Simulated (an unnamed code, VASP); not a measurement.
## Mg5ZnO6: VASP beside the unnamed code

The input INCAR:

```
  ALGO = Normal
  EDIFF = 1E-7
  ENCUT = 520
  GGA = PE
  ISIF = 2
  ISMEAR = 0
  LASPH = True
  LCHARG = False
  LREAL = False
  LWAVE = False
  NBANDS = 41
  NELM = 80
  PREC = Accurate
  SIGMA = 0.1
```

File KPOINTS:

```
k-points
0
Gamma
  4 4 1
```

POSCAR

```
Mg5ZnO6
1.0
    3.0186229121      0.0000000000      0.0000000000
    0.0000000000      3.0186229121      0.0000000000
    0.0000000000      0.0000000000     12.7992760565
Mg Zn O
5 1 6
Direct
    0.0000000000      0.0000000000      0.6655847162
    0.5000000000      0.5000000000      0.5000000000
    0.0000000000      1.0000000000      0.3344152838
    0.5000000000      0.5000000000      0.1668094998
    0.5000000000      0.5000000000      0.8331905002
    0.0000000000      1.0000000000      0.0000000000
    0.0000000000      0.0000000000      0.5000000000
    0.5000000000      0.5000000000      0.3340229278
    1.0000000000      0.0000000000      0.1690970157
    0.5000000000      0.5000000000      0.0000000000
    1.0000000000      0.0000000000      0.8309029843
    0.5000000000      0.5000000000      0.6659770722
```

Input for the unnamed code:

```yaml
crystal:
  lattice:
    - [3.0186229121, 0.0, 0.0]
    - [0.0, 3.0186229121, 0.0]
    - [0.0, 0.0, 12.7992760565]
  atoms:
    - { symbol: Mg, position: [0.0, 0.0, 0.6655847162] }
    - { symbol: Mg, position: [0.5, 0.5, 0.5] }
    - { symbol: Mg, position: [0.0, 1.0, 0.3344152838] }
    - { symbol: Mg, position: [0.5, 0.5, 0.1668094998] }
    - { symbol: Mg, position: [0.5, 0.5, 0.8331905002] }
    - { symbol: Zn, position: [0.0, 1.0, 0.0] }
    - { symbol: O, position: [0.0, 0.0, 0.5] }
    - { symbol: O, position: [0.5, 0.5, 0.3340229278] }
    - { symbol: O, position: [1.0, 0.0, 0.1690970157] }
    - { symbol: O, position: [0.5, 0.5, 0.0] }
    - { symbol: O, position: [1.0, 0.0, 0.8309029843] }
    - { symbol: O, position: [0.5, 0.5, 0.6659770722] }
basis:
  ecutwfc: 420
kpoints:
  mp_grid: { grid: [4, 4, 1] }
hamiltonian:
  xc: pbe
scf:
  occupations: { method: gaussian, width: 0.1 }
  lower_state_search: "off"
output:
  forces: true
  stress: true
  eigenvalues: true
```

Alike in both runs: task single point; functional PBE; k mesh 4 × 4 × 1; occupations gaussian, width 0.1 eV; no spin polarisation.

```csv
,VASP,unnamed code
version,VASP 6.6.1,unnamed code
potentials or method,"VASP PAW PBE potentials, release 64 (Mg, Zn, O)","scalar-relativistic, plane waves, PAW"
plane-wave cutoff (eV),520,420
valence electrons in the cell,58,98
```

```tsv
	VASP	unnamed code	unnamed code less VASP
gap on the k mesh at the Fermi level (eV)	2.64	2.67	+0.027
least direct gap on the mesh (eV)	3.45	3.47	+0.018
pressure (GPa)	-0.4	0.0	+0.43
traceless stress, the component that is largest in VASP (GPa)	-0.17	-0.15	+0.016
rms of the force components (eV/Å)	0.008	0.003	-0.0050
```

Atom by atom the forces differ by 0.009 eV/Å (rms over components). With one functional, cell and mesh, what is left measures potentials, basis and numerics. VASP's potentials hold 58 valence electrons a cell and the unnamed code's 98, so a difference there can come from the potentials and not from the codes.

The k mesh is coarse, so the values compare programs but aren't converged.

Run times:

- unnamed code: 5 s of wall time on 1 thread of an Intel Xeon at 2.5 GHz (Skylake/Cascade Lake), started by `dft run input.yaml --threads 1 --pin off --max-ram 2560MiB --backend cpu --events-out ev --progress --plain --runs-dir out`.

Each run was timed once on a shared host, so it is rough. A time includes anything else that the run computed. The unnamed code was a development build.
